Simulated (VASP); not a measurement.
# InSb (F-43m) in VASP: settings compared

The runs below take InSb through single point, with r2SCAN, PBE.

Everything below comes from runs of VASP 6.6.1. Logs are shortened: lines on timing, memory, paths and dates and some standing lists are left out, and cuts for length are marked.

**1. The cell of the first run**

Symmetry: F-43m, No. 216, cubic system. Conventional cell: a = 6.559 Å, b = 6.559 Å, c = 6.559 Å, α = 90.00°, β = 90.00°, γ = 90.00°. In (site symmetry -43m) has 4 Sb at 2.84 Å within 3.7 Å. Within 3.7 Å of Sb (site symmetry -43m) lie 4 In at 2.84 Å.

**2. Single point, r2SCAN**

POSCAR

```
InSb
1.0
    0.0000000000      3.2795130136      3.2795130136
    3.2795130136      0.0000000000      3.2795130136
    3.2795130136      3.2795130136      0.0000000000
In Sb
1 1
Direct
    0.0000000000      0.0000000000      0.0000000000
    0.2500000000      0.2500000000      0.2500000000
```

INCAR.step1

```
PREC = Accurate
ENCUT = 550
ISMEAR = -1
SIGMA = 0.02
LREAL = F
LASPH = T
NELM = 120
NBANDS = 16
GGA = PE
ALGO = Normal
EDIFF = 1E-5
LWAVE = T
LCHARG = F
GGA_COMPAT = F
```

INCAR.step2

```
PREC = Accurate
ENCUT = 550
EDIFF = 1E-6
ISMEAR = -1
SIGMA = 0.02
LREAL = F
LASPH = T
NELM = 120
ALGO = Normal
ISIF = 2
LWAVE = F
LCHARG = F
METAGGA = R2SCAN
LMIXTAU = T
NBANDS = 16
ISTART = 1
GGA_COMPAT = F
```

KPOINTS

```
Automatic mesh
0
Gamma
  6 6 6
```

Potentials or basis: VASP PAW PBE potentials, release 64 (In_d, Sb).

Started as:

```console
> cat potpaw_PBE.64/In_d/POTCAR potpaw_PBE.64/Sb/POTCAR > POTCAR
> cp INCAR.step1 INCAR
> mpirun -np 1 vasp_std > vasp.out
> cp INCAR.step2 INCAR
> mpirun -np 1 vasp_std > vasp.out
```

OUTCAR:

```text
PREC = Accurate
   ENCUT = 550
   EDIFF = 1E-6
   ISMEAR = -1
   LREAL = F
   LASPH = T
   NELM = 120
   ISIF = 2
   METAGGA = R2SCAN
   ISTART = 1

 ion  position               nearest neighbor table
   1  0.000  0.000  0.000-   2 2.84   2 2.84   2 2.84   2 2.84
   2  0.250  0.250  0.250-   1 2.84   1 2.84   1 2.84   1 2.84

  LATTYP: Found a face centered cubic cell.
 ALAT       =     6.5590260272

  Lattice vectors:

 A1 = (   0.0000000000,   3.2795130136,   3.2795130136)
 A2 = (   3.2795130136,   0.0000000000,   3.2795130136)
 A3 = (   3.2795130136,   3.2795130136,   0.0000000000)

Analysis of symmetry for initial positions (statically):
=====================================================================
 Subroutine PRICEL returns:
 Original cell was already a primitive cell.

 Routine SETGRP: Setting up the symmetry group for a
 face centered cubic supercell.

 Subroutine GETGRP returns: Found 24 space group operations
 (whereof 24 operations were pure point group operations)
 out of a pool of 48 trial point group operations.

The static configuration has the point symmetry T_d .

Analysis of symmetry for dynamics (positions and initial velocities):
=====================================================================
 Subroutine PRICEL returns:
 Original cell was already a primitive cell.

 Routine SETGRP: Setting up the symmetry group for a
 face centered cubic supercell.

 Subroutine GETGRP returns: Found 24 space group operations
 (whereof 24 operations were pure point group operations)
 out of a pool of 48 trial point group operations.

The dynamic configuration has the point symmetry T_d .

 Subroutine INISYM returns: Found 24 space group operations
 (whereof 24 operations are pure point group operations),
 and found     1 'primitive' translations

----------------------------------------------------------------------------------------

                                     Primitive cell

  volume of cell :      70.5437

  direct lattice vectors                    reciprocal lattice vectors
     0.000000000  3.279513014  3.279513014    -0.152461661  0.152461661  0.152461661
     3.279513014  0.000000000  3.279513014     0.152461661 -0.152461661  0.152461661
     3.279513014  3.279513014  0.000000000     0.152461661  0.152461661 -0.152461661

  length of vectors
     4.637931782  4.637931782  4.637931782     0.264071342  0.264071342  0.264071342

  position of ions in fractional coordinates (direct lattice)
     0.000000000  0.000000000  0.000000000
     0.250000000  0.250000000  0.250000000

  ion indices of the primitive-cell ions
   primitive index   ion index
                 1           1
                 2           2

----------------------------------------------------------------------------------------

 KPOINTS: Automatic mesh

Automatic generation of k-mesh.
 Grid dimensions read from file:
 generate k-points for:    6    6    6

 Generating k-lattice:

  Cartesian coordinates                     Fractional coordinates (reciprocal lattice)
    -0.025410277  0.025410277  0.025410277     0.166666667  0.000000000  0.000000000
     0.025410277 -0.025410277  0.025410277     0.000000000  0.166666667  0.000000000
     0.025410277  0.025410277 -0.025410277     0.000000000  0.000000000  0.166666667

  Length of vectors
     0.044011890  0.044011890  0.044011890

  Shift w.r.t. Gamma in fractional coordinates (k-lattice)
     0.000000000  0.000000000  0.000000000

 Subroutine IBZKPT returns following result:
 ===========================================

 Found     16 irreducible k-points:

 Following reciprocal coordinates:
            Coordinates               Weight
  0.000000  0.000000  0.000000      1.000000
  0.166667  0.000000  0.000000      8.000000
  0.333333  0.000000  0.000000      8.000000
  0.500000  0.000000  0.000000      4.000000
  0.166667  0.166667  0.000000      6.000000
  0.333333  0.166667  0.000000     24.000000
[... 8 lines left out ...]
 -0.333333  0.333333  0.166667     24.000000
 -0.333333  0.500000  0.166667     12.000000
   k-points           NKPTS =     16   k-points in BZ     NKDIM =     16   number of bands    NBANDS=     16
   number of dos      NEDOS =    301   number of ions     NIONS =      2
   total plane-waves  NPLWV =  46656
   dimension x,y,z NGX =    36 NGY =   36 NGZ =   36
   dimension x,y,z NGXF=    72 NGYF=   72 NGZF=   72
   ions per type =               1   1
   NGX,Y,Z   is equivalent  to a cutoff of  12.90, 12.90, 12.90 a.u.
   NGXF,Y,Z  is equivalent  to a cutoff of  25.81, 25.81, 25.81 a.u.
 SYSTEM =  unknown system
   PREC   = accura    normal or accurate (medium, high low for compatibility)
   ISTART =      1    job   : 0-new  1-cont  2-samecut
   ICHARG =      0    charge: 1-file 2-atom 10-const
   ISPIN  =      1    spin polarized calculation?
   LNONCOLLINEAR =      F non collinear calculations
   LSORBIT =      F    spin-orbit coupling
   LASPH  =      T    aspherical Exc in radial PAW
   ENCUT  =  550.0 eV  40.42 Ry    6.36 a.u.   8.87  8.87  8.87*2*pi/ulx,y,z
   NELM   =    120;   NELMIN=  2; NELMDL=  0     # of ELM steps
   EDIFF  = 0.1E-05   stopping-criterion for ELM
   LREAL  =      F    real-space projection
[... 7 lines left out ...]
   TEBEG  =    0.0;   TEEND  =   0.0 temperature during run
   PSTRESS=    0.0 pullay stress
   NELECT =      18.0000    total number of electrons
   NUPDOWN=      -1.0000    fix difference up-down
   EMIN   =  10.00;   EMAX   =-10.00  energy-range for DOS
   EFERMI =   0.00;   METHOD = LEGACY
   ISMEAR =    -1;   SIGMA  =   0.02  broadening in eV -4-tet -1-fermi 0-gaus
   EFERMI_NEDOS =   21; number of points for ismear=-14 and -15
   IALGO  =     38    algorithm
   IMIX   =      4    mixing-type and parameters
     AMIX     =   0.40;   BMIX     =  1.00
     AMIX_MAG =   1.60;   BMIX_MAG =  1.00
  volume/ion in A,a.u.               =      35.27       238.03
  Fermi-wavevector in a.u.,A,eV,Ry     =   1.038356  1.962208 14.669575  1.078183
  Thomas-Fermi vector in A             =   2.172837
   LORBIT       =      0    0 simple, 1 ext, 2 COOP (PROOUT), +10 PAW based schemes
   METAGGA = R2SCAN    functional components
   LHFCALC =     F    Hartree Fock is set to
   AEXX    =    0.0000 exact exchange contribution
   IVDW    =     0    specifies the selected vdW correction
   LEPSILON=     F    determine dielectric tensor
   LRPA    =     F    only Hartree local field effects (RPA)
 non-spin polarized calculation
  energy-cutoff  :      550.00
  volume of cell :       70.54
 maximum number of plane-waves:      2085
   NGX = 17   NGY = 17   NGZ = 17

 number of electron      18.0000000 magnetization

 Free energy of the ion-electron system (eV)
  ---------------------------------------------------
  ext. energy  EPLUGINS =         0.00000000
  ---------------------------------------------------
  free energy    TOTEN  =       -48.74864070 eV

  energy without entropy =      -48.74823007  energy(sigma->0) =      -48.74843538

 E-fermi :   4.5668     XC(G=0):  -9.0752

 val. band max:        4.5541476283   @ k =   0.0000   0.0000   0.0000
 cond. band min:       5.3030160078   @ k =   0.5000   0.0000   0.0000
 fundamental gap:      0.7488683795
 Fermi energy:         4.5667908940

 k-point     1 :       0.0000    0.0000    0.0000
  band No.  band energies     occupation
      1     -10.4850      2.00000
      2     -10.4850      2.00000
      3     -10.4850      2.00000
      4     -10.3941      2.00000
      5     -10.3941      2.00000
      6      -6.3420      2.00000
[... 8 lines left out ...]
     15      13.1689      0.00000
     16      13.1689      0.00000

 k-point     2 :       0.1667    0.0000    0.0000
  band No.  band energies     occupation
      1     -10.4961      2.00000
      2     -10.4798      2.00000
      3     -10.4798      2.00000
      4     -10.3943      2.00000
      5     -10.3943      2.00000
      6      -6.0926      2.00000
[... 8 lines left out ...]
     15      12.2509      0.00000
     16      12.2509      0.00000

 k-point     3 :       0.3333    0.0000    0.0000
  band No.  band energies     occupation
      1     -10.5180      2.00000
      2     -10.4704      2.00000
      3     -10.4704      2.00000
      4     -10.3937      2.00000
      5     -10.3937      2.00000
      6      -5.4507      2.00000
[... 8 lines left out ...]
     15      12.6748      0.00000
     16      12.6748      0.00000

 k-point     4 :       0.5000    0.0000    0.0000
  band No.  band energies     occupation
      1     -10.5288      2.00000
      2     -10.4664      2.00000
      3     -10.4664      2.00000
      4     -10.3927      2.00000
      5     -10.3927      2.00000
      6      -4.9862      2.00000
[... 8 lines left out ...]
     15      14.1818      0.00000
     16      14.1818      0.00000

 k-point     5 :       0.1667    0.1667    0.0000
  band No.  band energies     occupation
      1     -10.5054      2.00000
      2     -10.4747      2.00000
      3     -10.4747      2.00000
      4     -10.3978      2.00000
      5     -10.3919      2.00000
      6      -6.0077      2.00000
[... 8 lines left out ...]
     15      12.3336      0.00000
     16      13.4623      0.00000

 k-point     6 :       0.3333    0.1667    0.0000
  band No.  band energies     occupation
      1     -10.5238      2.00000
      2     -10.4665      2.00000
      3     -10.4648      2.00000
      4     -10.3999      2.00000
      5     -10.3904      2.00000
      6      -5.4826      2.00000
[... 8 lines left out ...]
     15      13.3006      0.00000
     16      13.6249      0.00000
[... 115 lines left out ...]
 k-point    13 :       0.5000    0.5000    0.0000
  band No.  band energies     occupation
      1     -10.5603      2.00000
      2     -10.4429      2.00000
      3     -10.4429      2.00000
      4     -10.4117      2.00000
      5     -10.3851      2.00000
      6      -4.3820      2.00000
[... 8 lines left out ...]
     15      15.1896      0.00000
     16      15.4787      0.00000

 k-point    14 :       0.5000    0.3333    0.1667
  band No.  band energies     occupation
      1     -10.5382      2.00000
      2     -10.4601      2.00000
      3     -10.4549      2.00000
      4     -10.4018      2.00000
      5     -10.3902      2.00000
      6      -4.9270      2.00000
[... 8 lines left out ...]
     15      13.7723      0.00000
     16      15.2395      0.00000

 k-point    15 :      -0.3333    0.3333    0.1667
  band No.  band energies     occupation
      1     -10.5434      2.00000
      2     -10.4590      2.00000
      3     -10.4503      2.00000
      4     -10.4005      2.00000
      5     -10.3920      2.00000
      6      -4.5436      2.00000
[... 8 lines left out ...]
     15      14.6222      0.00000
     16      15.0372      0.00000

 k-point    16 :      -0.3333    0.5000    0.1667
  band No.  band energies     occupation
      1     -10.5517      2.00000
      2     -10.4530      2.00000
      3     -10.4444      2.00000
      4     -10.4057      2.00000
      5     -10.3892      2.00000
      6      -4.3569      2.00000
[... 8 lines left out ...]
     15      14.6663      0.00000
     16      15.4620      0.00000

------------------------ aborting loop because EDIFF is reached ----------------------------------------

  FORCE on cell =-STRESS in cart. coord.  units (eV):
  Direction    XX          YY          ZZ          XY          YZ          ZX
  --------------------------------------------------------------------------------------
  -------------------------------------------------------------------------------------
  Total       -0.0135981     -0.0135981     -0.0135981      0.0000000      0.0000000      0.0000000
  in kB       -0.3088373     -0.3088373     -0.3088373      0.0000000      0.0000000      0.0000000
  external PRESSURE =      -0.3088373 kB  Pullay stress =       0.0000000 kB

 VOLUME and BASIS-vectors are now :
 -----------------------------------------------------------------------------
  energy-cutoff  :      550.00
  volume of cell :       70.54
      direct lattice vectors                 reciprocal lattice vectors
     0.000000000  3.279513014  3.279513014    -0.152461661  0.152461661  0.152461661
     3.279513014  0.000000000  3.279513014     0.152461661 -0.152461661  0.152461661
     3.279513014  3.279513014  0.000000000     0.152461661  0.152461661 -0.152461661

 POSITION                                       TOTAL-FORCE (eV/Angst)
 -----------------------------------------------------------------------------------
      0.00000      0.00000      0.00000        -0.000000      0.000000      0.000000
      1.63976      1.63976      1.63976         0.000000     -0.000000     -0.000000
 -----------------------------------------------------------------------------------
    total drift:                                0.000000      0.000000     -0.000000

  FREE ENERGIE OF THE ION-ELECTRON SYSTEM (eV)
  ---------------------------------------------------
  free  energy   TOTEN  =       -48.7486406968 eV

  energy  without entropy=      -48.7482300709  energy(sigma->0) =      -48.74843538
```

Wall time 64 s (1 thread of Intel Xeon 8481C, shared host); peak memory 0.22 GiB.

Results:

```
Free energy            : -48.7486 eV
Pressure               : 0.0 GPa
Band gap on the k mesh : 0.01 eV
```

Caveat: the smearing spreads over this small gap; semilocal functionals underestimate gaps, and a narrow one can read as zero; the PAW data sets were made with another functional, which shifts forces and pressure a little; spin-orbit coupling is left out, which moves the levels of the heavy elements.

**3. Single point, PBE**

INCAR

```
PREC = Accurate
ENCUT = 500
EDIFF = 1E-6
ISMEAR = -1
SIGMA = 0.02
LREAL = F
LASPH = T
NELM = 120
ALGO = Normal
ISIF = 2
LWAVE = F
LCHARG = T
GGA = PE
LELF = T
LVHAR = T
NBANDS = 16
GGA_COMPAT = F
```

KPOINTS is that of step 2.

POSCAR is that of step 2.

Potentials or basis: VASP PAW PBE potentials, release 64 (In_d, Sb).

Started as:

```console
> cat potpaw_PBE.64/In_d/POTCAR potpaw_PBE.64/Sb/POTCAR > POTCAR
> mpirun -np 1 vasp_std > vasp.out
```

It took 17 s on 1 thread of Intel Xeon 8481C, shared host; peak memory 0.21 GiB.

The run converged. Its results:

```
Free energy            : -6.9212 eV
Pressure               : 1.4 GPa
Band gap on the k mesh : zero (filled and empty bands touch)
```

Levels at points of the mesh, in eV from the Fermi level:
```tsv
k point	band 6	band 7	band 8	band 9	band 10	band 11	band 12	band 13
(0.00, 0.00, 0.00)	-10.50	-0.41	-0.01	-0.01	-0.01	2.95	2.95	2.95
(0.50, 0.00, 0.00)	-9.23	-5.47	-0.97	-0.97	0.46	3.79	3.79	6.10
(0.50, 0.50, 0.00)	-8.66	-5.78	-2.16	-2.16	1.33	1.39	7.92	7.92
```

Caveat: semilocal functionals underestimate gaps, and a narrow one can read as zero; spin-orbit coupling is left out, which moves the levels of the heavy elements.

The gap in the log of VASP goes by the Fermi energy; the results here count the filled bands.